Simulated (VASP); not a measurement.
Here is a VASP 6.6.1 calculation.

File INCAR:

```
  PREC = Accurate
  ENCUT = 520
  EDIFF = 1E-7
  ISMEAR = -1
  SIGMA = 0.03
  LREAL = F
  LASPH = T
  NELM = 80
  ALGO = Normal
  ISIF = 2
  LWAVE = F
  LCHARG = F
  GGA = CA
  NBANDS = 16
```

File KPOINTS:

```
regular mesh
0
Gamma
  8 8 6
```

The input POSCAR:

```
Se
1.0
    4.3551696776      0.0000000000      0.0000000000
   -2.1775848388      3.7716875786      0.0000000000
    0.0000000000      0.0000000000      4.9494500000
Se
3
Direct
    0.2170000000      0.0000000000      0.1666666667
    0.0000000000      0.2170000000      0.8333333333
    0.7830000000      0.7830000000      0.5000000000
```

Potentials or basis: VASP PAW LDA potentials, release 64 (Se).

Run with:

```console
$ cat potpaw_LDA.64/Se/POTCAR > POTCAR
$ mpirun -np 1 vasp_std > vasp.out
```

Estimate the band gap on the k mesh.

1.01 eV (least direct gap 1.07 eV).

What does it give for the largest force?

0.977 eV/Å.

Estimate the pressure.

1.6 GPa.

Forces on the atoms (eV/Å):
```
Se   0.977  0.000  0.000
Se  -0.489  0.847  0.000
Se  -0.489 -0.847  0.000
```

A k mesh can miss the band edges. A hybrid or GW would open this gap; LDA tends to underestimate it.

Cost: the LDA single point behind this (3 atoms in its input) took 38 s on one MPI rank of Intel Xeon (Emerald Rapids). The host was shared with other jobs.
